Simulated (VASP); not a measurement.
# AlN (P1) in VASP: a series of runs, part 2 of 2

VASP 6.6.1. Earlier steps stand in the parts before.

### Step 3. Single point, PBE (atom 3 (N) moved +0.200 Å along Cartesian [1 1 0])

INCAR reads:

```
SYSTEM = AlN
PREC = Accurate
ENCUT = 520
EDIFF = 1E-7
ISMEAR = 0
SIGMA = 0.05
LREAL = .False.
LASPH = .True.
NELM = 60
ALGO = Normal
ISIF = 2
LWAVE = .False.
LCHARG = .False.
GGA = PE
NBANDS = 16
```

KPOINTS reads:

```
regular mesh
0
Gamma
  12 12 6
  0 0 0
```

POSCAR reads:

```
AlN
1.0
    3.1302395629      0.0000000000      0.0000000000
   -1.5651197815      2.7108669814      0.0000000000
    0.0000000000      0.0000000000      5.0179796548
Al N
2 2
Direct
    0.3333333333      0.6666666667      0.0017287175
    0.6666666667      0.3333333333      0.5017287175
    0.4045965737      0.7188349793      0.3832712825
    0.6666666667      0.3333333333      0.8832712825
```

Potentials or basis: VASP PAW PBE potentials, release 64 (Al, N).

Run with:

```
> cat potpaw_PBE.64/Al/POTCAR potpaw_PBE.64/N/POTCAR > POTCAR
> mpirun -np 1 vasp_std > vasp.out
```

OUTCAR:

```text
SYSTEM = AlN
   PREC = Accurate
   ENCUT = 520
   EDIFF = 1E-7
   ISMEAR = 0
   LREAL = .False.
   LASPH = .True.
   NELM = 60
   ISIF = 2
   GGA = PE

 ion  position               nearest neighbor table
   1  0.333  0.667  0.002-   4 1.90   4 1.90   4 1.90   3 1.92   2 3.09   2 3.09   2 3.09   2 3.09
                             2 3.09   2 3.09
   2  0.667  0.333  0.502-   3 1.77   3 1.86   4 1.91   3 2.09   1 3.09   1 3.09   1 3.09   1 3.09
                             1 3.09   1 3.09
   3  0.405  0.719  0.383-   2 1.77   2 1.86   1 1.92   2 2.09
   4  0.667  0.333  0.883-   1 1.90   1 1.90   1 1.90   2 1.91

[... 658 lines left out ...]
  -------------------------------------------------------------------------------------
  Total       -0.7791553      2.1826272      0.1270445     -1.1847676      0.7704181      0.2137248
  in kB      -29.3170279     82.1250140      4.7802621    -44.5788722     28.9882744      8.0417530
  external PRESSURE =      19.1960827 kB  Pullay stress =       0.0000000 kB

 VOLUME and BASIS-vectors are now :
 -----------------------------------------------------------------------------
  energy-cutoff  :      520.00
  volume of cell :       42.58
      direct lattice vectors                 reciprocal lattice vectors
     3.130239563  0.000000000  0.000000000     0.319464367  0.184442838  0.000000000
    -1.565119781  2.710866981  0.000000000     0.000000000  0.368885676  0.000000000
     0.000000000  0.000000000  5.017979655     0.000000000  0.000000000  0.199283391

 POSITION                                       TOTAL-FORCE (eV/Angst)
 -----------------------------------------------------------------------------------
     -0.00000      1.80724      0.00867         0.213566      0.212380      0.078430
      1.56512      0.90362      2.51766         0.953471      1.943691      0.491886
      0.14142      1.94867      1.92325        -1.232986     -2.256826     -0.557410
      1.56512      0.90362      4.43224         0.065949      0.100754     -0.012907
 -----------------------------------------------------------------------------------
    total drift:                               -0.000009     -0.000000      0.000755

  FREE ENERGIE OF THE ION-ELECTRON SYSTEM (eV)
  ---------------------------------------------------
  free  energy   TOTEN  =       -29.5188536733 eV

  energy  without entropy=      -29.5188536733  energy(sigma->0) =      -29.51885367
```

OSZICAR:

```text
N       E                     dE             d eps       ncg     rms          rms(c)
DAV:   1     0.421688762317E+02    0.42169E+02   -0.72727E+03 13960   0.892E+02
DAV:   2    -0.307191275210E+02   -0.72888E+02   -0.66756E+02 19608   0.187E+02
DAV:   3    -0.342969469384E+02   -0.35778E+01   -0.35666E+01 17472   0.429E+01
DAV:   4    -0.343191616875E+02   -0.22215E-01   -0.22213E-01 17840   0.383E+00
DAV:   5    -0.343194550642E+02   -0.29338E-03   -0.29338E-03 17640   0.443E-01    0.122E+01
DAV:   6    -0.295089709200E+02    0.48105E+01   -0.10944E+01 17344   0.239E+01    0.418E+00
DAV:   7    -0.295328608158E+02   -0.23890E-01   -0.67853E-01 15792   0.576E+00    0.295E+00
DAV:   8    -0.295232888734E+02    0.95719E-02   -0.64913E-02 17144   0.232E+00    0.575E-01
DAV:   9    -0.295183064556E+02    0.49824E-02   -0.12691E-02 19272   0.828E-01    0.250E-01
DAV:  10    -0.295189271050E+02   -0.62065E-03   -0.22958E-03 15656   0.305E-01    0.127E-01
DAV:  11    -0.295188489174E+02    0.78188E-04   -0.22229E-04 17112   0.117E-01    0.221E-02
DAV:  12    -0.295188532812E+02   -0.43638E-05   -0.11770E-05 17440   0.275E-02    0.808E-03
DAV:  13    -0.295188535936E+02   -0.31232E-06   -0.22242E-06 16512   0.123E-02    0.187E-03
DAV:  14    -0.295188536733E+02   -0.79753E-07   -0.28888E-07 17880   0.390E-03
   1 F= -.29518854E+02 E0= -.29518854E+02  d E =-.191175E-18
```

It took 5.1 min on 1 thread of Oxide Virtual Turin-like, shared host; peak memory 0.32 GiB.

What came out:

```yaml
Free_energy: -29.5189 eV
Pressure: 1.9 GPa
Largest_force: 2.631 eV/Å
Band_gap_on_the_k_mesh: 3.83 eV
```

Forces on the atoms (eV/Å):
```
Al   0.214  0.212  0.078
Al   0.953  1.944  0.492
N   -1.233 -2.257 -0.557
N    0.066  0.101 -0.013
```

Stress tensor (GPa, compression positive):
```
-2.93 -4.46  0.80
-4.46  8.21  2.90
 0.80  2.90  0.48
```

Levels at points of the mesh, in eV from the valence-band top:
```
           k point  band 4  band 5  band 6  band 7  band 8  band 9  band 10  band 11  band 12  band 13
(0.00, 0.00, 0.00)   -1.31   -0.79   -0.41   -0.33    0.00    3.83     6.32    10.11    10.66    11.19
(0.50, 0.00, 0.00)   -3.93   -3.67   -2.38   -1.42   -0.98    4.90     5.81     7.63     9.96    10.63
(0.00, 0.50, 0.00)   -4.55   -3.23   -2.24   -2.06   -0.73    5.48     6.10     7.97     9.64    10.52
(0.50, 0.50, 0.00)   -4.37   -3.38   -2.15   -1.95   -0.81    5.59     5.78     7.76     9.79    10.45
(0.00, 0.00, 0.50)   -3.43   -1.08   -0.70   -0.67   -0.27    6.01     6.12     9.88    10.02    10.95
(0.50, 0.00, 0.50)   -5.38   -1.94   -1.77   -1.62   -1.55    5.37     5.42     8.66     8.90    11.60
(0.00, 0.50, 0.50)   -5.71   -1.66   -1.44   -1.40   -1.17    4.86     4.91     8.87     9.08    11.07
(0.50, 0.50, 0.50)   -5.69   -1.74   -1.53   -1.45   -1.20    4.93     5.02     8.84     8.99    11.10
```

Caveat: the cell differs from its parent crystal (atom 3 (N) moved +0.200 Å along Cartesian [1 1 0]); the stress differs along the axes, from -3 to 8 GPa; forces of over 1 eV/Å act on the atoms, so gaps and moduli don't describe the material at rest.

### Step 4. Single point, PBE (atom 3 (N) moved +0.300 Å along Cartesian [1 1 0])

INCAR reads:

```
PREC = Accurate
ENCUT = 520
EDIFF = 1E-6
ISMEAR = 0
SIGMA = 0.05
LREAL = F
LASPH = T
NELM = 80
ALGO = Normal
ISIF = 2
LWAVE = F
LCHARG = F
GGA = PE
NBANDS = 16
```

KPOINTS reads:

```
Automatic mesh
0
Gamma
  12 12 6
```

Changes to POSCAR since step 3:

```diff
@@ -10,3 +10,3 @@
     0.6666666667      0.3333333333      0.5017287175
-    0.4045965737      0.7188349793      0.3832712825
+    0.4402281939      0.7449191356      0.3832712825
     0.6666666667      0.3333333333      0.8832712825
```

Potentials or basis: VASP PAW PBE potentials, release 64 (Al, N).

Run with:

```
> cat potpaw_PBE.64/Al/POTCAR potpaw_PBE.64/N/POTCAR > POTCAR
> mpirun -np 1 vasp_std > vasp.out
```

OUTCAR:

```text
PREC = Accurate
   ENCUT = 520
   EDIFF = 1E-6
   ISMEAR = 0
   LREAL = F
   LASPH = T
   NELM = 80
   ISIF = 2
   GGA = PE

 ion  position               nearest neighbor table
   1  0.333  0.667  0.002-   4 1.90   4 1.90   4 1.90   3 1.94   2 3.09   2 3.09   2 3.09   2 3.09
                             2 3.09   2 3.09
   2  0.667  0.333  0.502-   3 1.72   3 1.85   4 1.91   3 2.18   1 3.09   1 3.09   1 3.09   1 3.09
                             1 3.09   1 3.09
   3  0.440  0.745  0.383-   2 1.72   2 1.85   1 1.94   2 2.18
   4  0.667  0.333  0.883-   1 1.90   1 1.90   1 1.90   2 1.91
[... 658 lines left out ...]
  --------------------------------------------------------------------------------------
  -------------------------------------------------------------------------------------
  Total       -0.7971646      3.9038107      0.3470109     -1.7750635      1.2986890      0.0032819
  in kB      -29.9946579    146.8874354     13.0568665    -66.7897453     48.8653559      0.1234853
  external PRESSURE =      43.3165480 kB  Pullay stress =       0.0000000 kB

 VOLUME and BASIS-vectors are now :
 -----------------------------------------------------------------------------
  energy-cutoff  :      520.00
  volume of cell :       42.58
      direct lattice vectors                 reciprocal lattice vectors
     3.130239563  0.000000000  0.000000000     0.319464367  0.184442838  0.000000000
    -1.565119781  2.710866981  0.000000000     0.000000000  0.368885676  0.000000000
     0.000000000  0.000000000  5.017979655     0.000000000  0.000000000  0.199283391

 POSITION                                       TOTAL-FORCE (eV/Angst)
 -----------------------------------------------------------------------------------
     -0.00000      1.80724      0.00867         0.324718      0.320588      0.164829
      1.56512      0.90362      2.51766         0.860387      3.146999      1.047366
      0.21213      2.01938      1.92325        -1.260473     -3.620804     -1.184737
      1.56512      0.90362      4.43224         0.075368      0.153217     -0.027458
 -----------------------------------------------------------------------------------
    total drift:                               -0.000080     -0.000130      0.000680

  FREE ENERGIE OF THE ION-ELECTRON SYSTEM (eV)
  ---------------------------------------------------
  free  energy   TOTEN  =       -29.2219844928 eV

  energy  without entropy=      -29.2219844928  energy(sigma->0) =      -29.22198449
```

OSZICAR:

```text
N       E                     dE             d eps       ncg     rms          rms(c)
DAV:   1     0.425374552603E+02    0.42537E+02   -0.72766E+03 13960   0.892E+02
DAV:   2    -0.305524384389E+02   -0.73090E+02   -0.66769E+02 19568   0.188E+02
DAV:   3    -0.341389881883E+02   -0.35865E+01   -0.35750E+01 17400   0.430E+01
DAV:   4    -0.341613153146E+02   -0.22327E-01   -0.22325E-01 17968   0.384E+00
DAV:   5    -0.341616110736E+02   -0.29576E-03   -0.29576E-03 17760   0.445E-01    0.124E+01
DAV:   6    -0.292185873653E+02    0.49430E+01   -0.11268E+01 17800   0.242E+01    0.426E+00
DAV:   7    -0.292385036574E+02   -0.19916E-01   -0.69234E-01 15800   0.581E+00    0.297E+00
DAV:   8    -0.292259703748E+02    0.12533E-01   -0.66492E-02 18056   0.231E+00    0.520E-01
DAV:   9    -0.292214467999E+02    0.45236E-02   -0.12615E-02 19272   0.820E-01    0.248E-01
DAV:  10    -0.292220411924E+02   -0.59439E-03   -0.21469E-03 15856   0.300E-01    0.115E-01
DAV:  11    -0.292219802574E+02    0.60935E-04   -0.22502E-04 17472   0.120E-01    0.174E-02
DAV:  12    -0.292219836662E+02   -0.34088E-05   -0.12173E-05 17960   0.283E-02    0.643E-03
DAV:  13    -0.292219844928E+02   -0.82664E-06   -0.13833E-06 14072   0.969E-03
   1 F= -.29221984E+02 E0= -.29221984E+02  d E =-.109610E-13
```

stdout:

```text
POSCAR found type information on POSCAR AlN
 POSCAR found :  2 types and       4 ions
 scaLAPACK will be used
 LDA part: xc-table for (Slater+PW92), standard interpolation
 POSCAR, INCAR and KPOINTS ok, starting setup
 FFT: planning ... GRIDC
 FFT: planning ... GRID_SOFT
 FFT: planning ... GRID
 WAVECAR not read
 entering main loop
```

Run time: 4.2 min. Hardware: 1 thread of Oxide Virtual Turin-like, shared host; peak memory 0.32 GiB.

Results:

```
Free energy            : -29.2220 eV
Pressure               : 4.3 GPa
Largest force          : 4.013 eV/Å
Band gap on the k mesh : 3.61 eV
```

Forces on the atoms (eV/Å):
```
Al   0.325  0.321  0.165
Al   0.860  3.147  1.047
N   -1.260 -3.621 -1.185
N    0.075  0.153 -0.027
```

Caveat: the cell differs from its parent crystal (atom 3 (N) moved +0.300 Å along Cartesian [1 1 0]); the stress differs along the axes, from -3 to 15 GPa; forces of over 1 eV/Å act on the atoms, so gaps and moduli don't describe the material at rest. A k mesh can miss the band edges.

### Step 5. The runs side by side

| cell | gap on the mesh (eV) | pressure (GPa) | largest force (eV/Å) |
| --- | --- | --- | --- |
| as given, atomic positions A | 3.60 | 14.0 | 12.35 |
| as given, atomic positions B | 3.83 | 1.9 | 2.63 |
| as given, atomic positions C | 3.61 | 4.3 | 4.01 |

Alike in all rows: task single point; level PBE; potentials or basis VASP PAW PBE potentials, release 64 (Al, N); no spin polarisation; k mesh 12 × 12 × 6; cutoff (eV) 520; smearing gaussian 0.05 eV.

Caveats: forces of over 1 eV/Å act on the atoms, so gaps and moduli don't describe the material at rest; the stress differs along the axes, from 2 to 34 GPa (at least some runs); the stress differs along the axes, from -3 to 8 GPa (at least some runs); the stress differs along the axes, from -3 to 15 GPa (at least some runs).

Total energies depend on the potentials used, so only differences within one code and one set of settings carry meaning.
